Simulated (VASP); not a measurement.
# LaTlTe2 (P1) in VASP: single point with PBEsol

Aim: the single point of LaTlTe2 with PBEsol.

Everything below comes from runs of VASP 6.6.1. Logs are shortened: lines on timing, memory, paths and dates and some standing lists are left out, and cuts for length are marked.

**1. The cell of the first run**

The typed cell holds 16 atoms: a = 9.152 Å, b = 4.576 Å, c = 13.199 Å, α = 90.08°, β = 89.94°, γ = 90.00°.

**2. Single point, PBEsol**

Input file INCAR:

```
SYSTEM = LaTlTe2
ALGO = Normal ; EDIFF = 1E-6
ENCUT = 500 ; GGA = PS
GGA_COMPAT = .False. ; ISIF = 2
ISMEAR = -1 ; LASPH = .True.
LCHARG = .False. ; LMAXMIX = 6
LREAL = .False. ; LWAVE = .False.
NBANDS = 86 ; NELM = 200
PREC = Accurate ; SIGMA = 0.05
```

Input file KPOINTS:

```
k-points
0
Gamma
  2 4 2
  0 0 0
```

Input file POSCAR:

```
LaTlTe2
1.0
    9.1523871487     -0.0000072246      0.0047777901
    0.0000094124      4.5763450177     -0.0031973321
    0.0071304028     -0.0092187614     13.1994350697
Tl Te La
4 8 4
Direct
    0.2463511789     -0.0092243694      0.8824097648
   -0.0028375884      0.4921900418      0.1153863921
    0.7462755780     -0.0092315980      0.8824055242
    0.4972007132      0.4921949422      0.1154282964
    0.2471668572     -0.0076218601      0.1354403341
   -0.0026897852      0.4914137998      0.3819320797
    0.2469670563     -0.0073909807      0.6158472344
   -0.0037091092      0.4905168170      0.8623096800
    0.7471623488     -0.0076038273      0.1354135772
    0.4972978127      0.4914146970      0.3819639493
    0.7469828501     -0.0073985252      0.6158184709
    0.4962893437      0.4905306298      0.8623566967
    0.2473300584     -0.0086355576      0.3650336064
   -0.0030253653      0.4927021006      0.6327176185
    0.7473346402     -0.0086239100      0.3649911462
    0.4969867580      0.4927044581      0.6327742466
```

Potentials or basis: VASP PAW PBE potentials, release 64 (Tl_d, Te, La).

Run with:

```console
$ cat potpaw_PBE.64/Tl_d/POTCAR potpaw_PBE.64/Te/POTCAR potpaw_PBE.64/La/POTCAR > POTCAR
$ mpirun -np 1 vasp_std > vasp.out
```

OUTCAR:

```text
SYSTEM = LaTlTe2
   EDIFF = 1E-6
   ENCUT = 500
   GGA = PS
   ISIF = 2
   ISMEAR = -1
   LASPH = .True.
   LREAL = .False.
   NELM = 200
   PREC = Accurate

 ion  position               nearest neighbor table
   1  0.246  0.991  0.882-  12 3.25  12 3.25   8 3.25   8 3.25   5 3.34   7 3.52
   2  0.997  0.492  0.115-   9 3.25   5 3.25   9 3.25   5 3.25   8 3.34   6 3.52
   3  0.746  0.991  0.882-   8 3.25  12 3.25   8 3.25  12 3.25   9 3.34  11 3.52
   4  0.497  0.492  0.115-   9 3.25   5 3.25   9 3.25   5 3.25  12 3.34  10 3.52
   5  0.247  0.992  0.135-  13 3.03   4 3.25   2 3.25   4 3.25   2 3.25   1 3.34
   6  0.997  0.491  0.382-  13 3.24  15 3.24  13 3.24  15 3.24  14 3.31   2 3.52
[... 8 lines left out ...]
  15  0.747  0.991  0.365-   9 3.03   6 3.24  10 3.24   6 3.24  10 3.24  11 3.31
  16  0.497  0.493  0.633-  12 3.03  11 3.24  11 3.24   7 3.24   7 3.24  10 3.31

  LATTYP: Found a triclinic cell.
 ALAT       =    12.9436408283
 B/A-ratio  =     0.3535594193
 C/A-ratio  =     1.7443952645
 COS(alpha) =     0.0008159947
 COS(beta)  =     0.5742621469
 COS(gamma) =     0.7071182003

  Lattice vectors:

 A1 = (  -9.1523683239,   9.1526972600,  -0.0111724543)
 A2 = (   0.0000094124,   4.5763450177,  -0.0031973321)
 A3 = ( -18.3119047002,   0.0092332106, -13.2089906499)

Analysis of symmetry for initial positions (statically):
=====================================================================
 Subroutine PRICEL returns:
 Original cell was already a primitive cell.

 Routine SETGRP: Setting up the symmetry group for a
 triclinic supercell.

 Subroutine GETGRP returns: Found  1 space group operations
 (whereof  1 operations were pure point group operations)
 out of a pool of  2 trial point group operations.

The static configuration has the point symmetry C_1 .

Analysis of symmetry for dynamics (positions and initial velocities):
=====================================================================
 Subroutine PRICEL returns:
 Original cell was already a primitive cell.

 Routine SETGRP: Setting up the symmetry group for a
 triclinic supercell.

 Subroutine GETGRP returns: Found  1 space group operations
 (whereof  1 operations were pure point group operations)
 out of a pool of  2 trial point group operations.

The dynamic configuration has the point symmetry C_1 .

 Subroutine INISYM returns: Found  1 space group operations
 (whereof  1 operations are pure point group operations),
 and found     1 'primitive' translations

----------------------------------------------------------------------------------------

                                     Primitive cell

  volume of cell :     552.8511

  direct lattice vectors                    reciprocal lattice vectors
     9.152387149 -0.000007225  0.004777790     0.109261143 -0.000000266 -0.000059024
     0.000009412  4.576345018 -0.003197332     0.000000093  0.218515100  0.000152615
     0.007130403 -0.009218761 13.199435070    -0.000039549  0.000052932  0.075760876

  length of vectors
     9.152388396  4.576346135 13.199440215     0.109261159  0.218515153  0.075760905

  position of ions in fractional coordinates (direct lattice)
     0.246351179  0.990775631  0.882409765
     0.997162412  0.492190042  0.115386392
     0.746275578  0.990768402  0.882405524
     0.497200713  0.492194942  0.115428296
     0.247166857  0.992378140  0.135440334
     0.997310215  0.491413800  0.381932080
[... 8 lines left out ...]
     0.747334640  0.991376090  0.364991146
     0.496986758  0.492704458  0.632774247

  ion indices of the primitive-cell ions
   primitive index   ion index
                 1           1
                 2           2
                 3           3
                 4           4
                 5           5
                 6           6
[... 8 lines left out ...]
                15          15
                16          16

----------------------------------------------------------------------------------------

 KPOINTS: k-points

Automatic generation of k-mesh.
 Grid dimensions read from file:
 generate k-points for:    2    4    2

 Generating k-lattice:

  Cartesian coordinates                     Fractional coordinates (reciprocal lattice)
     0.054630572 -0.000000133 -0.000029512     0.500000000  0.000000000 -0.000000000
     0.000000023  0.054628775  0.000038154     0.000000000  0.250000000  0.000000000
    -0.000019775  0.000026466  0.037880438    -0.000000000  0.000000000  0.500000000

  Length of vectors
     0.054630580  0.054628788  0.037880453

  Shift w.r.t. Gamma in fractional coordinates (k-lattice)
     0.000000000  0.000000000  0.000000000

 Subroutine IBZKPT returns following result:
 ===========================================

 Found     12 irreducible k-points:

 Following reciprocal coordinates:
            Coordinates               Weight
  0.000000  0.000000  0.000000      1.000000
  0.500000  0.000000  0.000000      1.000000
 -0.000000  0.250000 -0.000000      2.000000
  0.500000  0.250000  0.000000      2.000000
 -0.000000  0.500000 -0.000000      1.000000
  0.500000  0.500000 -0.000000      1.000000
  0.000000  0.000000  0.500000      1.000000
  0.500000  0.000000  0.500000      1.000000
  0.000000  0.250000  0.500000      2.000000
  0.500000  0.250000  0.500000      2.000000
 -0.000000  0.500000  0.500000      1.000000
  0.500000  0.500000  0.500000      1.000000
   k-points           NKPTS =     12   k-points in BZ     NKDIM =     12   number of bands    NBANDS=     86
   number of dos      NEDOS =    301   number of ions     NIONS =     16
   total plane-waves  NPLWV = 241920
   dimension x,y,z NGX =    70 NGY =   36 NGZ =   96
   dimension x,y,z NGXF=   140 NGYF=   72 NGZF=  192
   ions per type =               4   8   4
   NGX,Y,Z   is equivalent  to a cutoff of  12.71, 13.08, 12.09 a.u.
   NGXF,Y,Z  is equivalent  to a cutoff of  25.43, 26.16, 24.18 a.u.
 SYSTEM =  LaTlTe2
   PREC   = accura    normal or accurate (medium, high low for compatibility)
   ISTART =      0    job   : 0-new  1-cont  2-samecut
   ICHARG =      2    charge: 1-file 2-atom 10-const
   ISPIN  =      1    spin polarized calculation?
   LNONCOLLINEAR =      F non collinear calculations
   LSORBIT =      F    spin-orbit coupling
   LASPH  =      T    aspherical Exc in radial PAW
   ENCUT  =  500.0 eV  36.75 Ry    6.06 a.u.  16.69  8.34 24.07*2*pi/ulx,y,z
   NELM   =    200;   NELMIN=  2; NELMDL= -5     # of ELM steps
   EDIFF  = 0.1E-05   stopping-criterion for ELM
   LREAL  =      F    real-space projection
   EDIFFG = 0.1E-04   stopping-criterion for IOM
   NSW    =      0    number of steps for IOM
   IBRION =     -1    ionic relax: 0-MD 1-quasi-New 2-CG
   NFREE  =      0    steps in history (QN), initial steepest desc. (CG)
   ISIF   =      2    stress and relaxation
   ISYM   =      2    0-nonsym 1-usesym 2-fastsym
   POTIM  = 0.5000    time-step for ionic-motion
   TEBEG  =    0.0;   TEEND  =   0.0 temperature during run
   PSTRESS=    0.0 pullay stress
   NELECT =     144.0000    total number of electrons
   NUPDOWN=      -1.0000    fix difference up-down
   EMIN   =  10.00;   EMAX   =-10.00  energy-range for DOS
   EFERMI =   0.00;   METHOD = LEGACY
   ISMEAR =    -1;   SIGMA  =   0.05  broadening in eV -4-tet -1-fermi 0-gaus
   EFERMI_NEDOS =   21; number of points for ismear=-14 and -15
   IALGO  =     38    algorithm
   IMIX   =      4    mixing-type and parameters
     AMIX     =   0.40;   BMIX     =  1.00
     AMIX_MAG =   1.60;   BMIX_MAG =  1.00
  volume/ion in A,a.u.               =      34.55       233.18
  Fermi-wavevector in a.u.,A,eV,Ry     =   1.045505  1.975719 14.872277  1.093082
  Thomas-Fermi vector in A             =   2.180304
   LORBIT       =      0    0 simple, 1 ext, 2 COOP (PROOUT), +10 PAW based schemes
   GGA     = PS    functional components
   LHFCALC =     F    Hartree Fock is set to
   AEXX    =    0.0000 exact exchange contribution
   IVDW    =     0    specifies the selected vdW correction
   LEPSILON=     F    determine dielectric tensor
   LRPA    =     F    only Hartree local field effects (RPA)
 non-spin polarized calculation
  energy-cutoff  :      500.00
  volume of cell :      552.85
 maximum number of plane-waves:     14087
 NGX is ok and might be reduce to    70
   NGX = 33   NGY = 17   NGZ = 49

 number of electron     144.0000006 magnetization

 Free energy of the ion-electron system (eV)
  ---------------------------------------------------
  ext. energy  EPLUGINS =         0.00000000
  ---------------------------------------------------
  free energy    TOTEN  =       -75.65986842 eV

  energy without entropy =      -75.60884352  energy(sigma->0) =      -75.63435597

 E-fermi :   6.2217     XC(G=0):  -9.3459

 val. band max:        5.9500317365   @ k =   0.5000   0.2500   0.0000
 cond. band min:       6.2438131814   @ k =   0.5000   0.0000   0.0000
 fundamental gap:      0.2937814448
 Fermi energy:         6.2216940582

 k-point     1 :       0.0000    0.0000    0.0000
  band No.  band energies     occupation
      1     -27.2048      2.00000
      2     -27.1969      2.00000
      3     -27.1942      2.00000
      4     -27.1939      2.00000
      5     -11.1908      2.00000
      6     -11.1906      2.00000
[... 76 lines left out ...]
     83       7.4925      0.00000
     84       7.4956      0.00000

 k-point     2 :       0.5000    0.0000    0.0000
  band No.  band energies     occupation
      1     -27.2004      2.00000
      2     -27.2001      2.00000
      3     -27.1948      2.00000
      4     -27.1945      2.00000
      5     -11.0925      2.00000
      6     -11.0924      2.00000
[... 859 lines left out ...]
     83       7.5577      0.00000
     84       7.5607      0.00000

 k-point    12 :       0.5000    0.5000    0.5000
  band No.  band energies     occupation
      1     -27.1910      2.00000
      2     -27.1908      2.00000
      3     -27.1907      2.00000
      4     -27.1902      2.00000
      5     -11.1326      2.00000
      6     -11.1325      2.00000
[... 76 lines left out ...]
     83       7.5017      0.00000
     84       7.5152      0.00000
 [bands above 84 left out]

------------------------ aborting loop because EDIFF is reached ----------------------------------------

  FORCE on cell =-STRESS in cart. coord.  units (eV):
  Direction    XX          YY          ZZ          XY          YZ          ZX
  --------------------------------------------------------------------------------------
  -------------------------------------------------------------------------------------
  Total       -0.0047196     -0.0067700     -0.0315901      0.0000338      0.0146948     -0.0120185
  in kB       -0.0136774     -0.0196196     -0.0915491      0.0000981      0.0425858     -0.0348301
  external PRESSURE =      -0.0416154 kB  Pullay stress =       0.0000000 kB

 VOLUME and BASIS-vectors are now :
 -----------------------------------------------------------------------------
  energy-cutoff  :      500.00
  volume of cell :      552.85
      direct lattice vectors                 reciprocal lattice vectors
     9.152387149 -0.000007225  0.004777790     0.109261143 -0.000000266 -0.000059024
     0.000009412  4.576345018 -0.003197332     0.000000093  0.218515100  0.000152615
     0.007130403 -0.009218761 13.199435070    -0.000039549  0.000052932  0.075760876

 POSITION                                       TOTAL-FORCE (eV/Angst)
 -----------------------------------------------------------------------------------
      2.26100      4.52599     11.64532        -0.000650      0.000400     -0.000959
      9.12724      2.25136      1.52623         0.000186     -0.000312      0.000146
      6.83650      4.52596     11.64765         0.002299      0.000461     -0.001473
      4.55140      2.25139      1.52439        -0.001627     -0.000330      0.000343
      2.26314      4.54021      1.78574        -0.000163     -0.000736      0.000527
      9.13050      2.24535      5.04448        -0.000719      0.001005     -0.006861
[... 8 lines left out ...]
      6.84251      4.53351      4.81808        -0.000301      0.000209      0.000553
      4.55313      2.24895      8.35306        -0.000813     -0.001129      0.000485
 -----------------------------------------------------------------------------------
    total drift:                                0.000066     -0.000454      0.000834

  FREE ENERGIE OF THE ION-ELECTRON SYSTEM (eV)
  ---------------------------------------------------
  free  energy   TOTEN  =       -75.6598684234 eV

  energy  without entropy=      -75.6088435200  energy(sigma->0) =      -75.63435597
```

It took 26 min on 1 thread of Intel Xeon Platinum 8259CL at 2.50GHz (Skylake/Cascade Lake), shared host; peak memory 0.81 GiB.

Results:

```
Free energy            : -75.6599 eV
Pressure               : 0.0 GPa
Largest force          : 0.007 eV/Å
Band gap on the k mesh : zero (bands 72 and 73 overlap by 0.10 eV)
```

Forces in eV/Å, atoms in the order of the input:
```
Tl  -0.001  0.000 -0.001
Tl   0.000  0.000  0.000
Tl   0.002  0.000 -0.001
Tl  -0.002  0.000  0.000
Te   0.000 -0.001  0.001
Te  -0.001  0.001 -0.007
Te   0.001 -0.001  0.006
Te   0.000  0.001  0.000
Te   0.000 -0.001  0.000
Te   0.000  0.001 -0.007
Te   0.000 -0.001  0.006
Te   0.001  0.001  0.000
La   0.000  0.000 -0.002
La  -0.001 -0.001  0.003
La   0.000  0.000  0.001
La  -0.001 -0.001  0.000
```

Caveat: the PAW data sets were made with another functional, which shifts forces and pressure a little; spin-orbit coupling is left out, which moves the levels of the heavy elements.
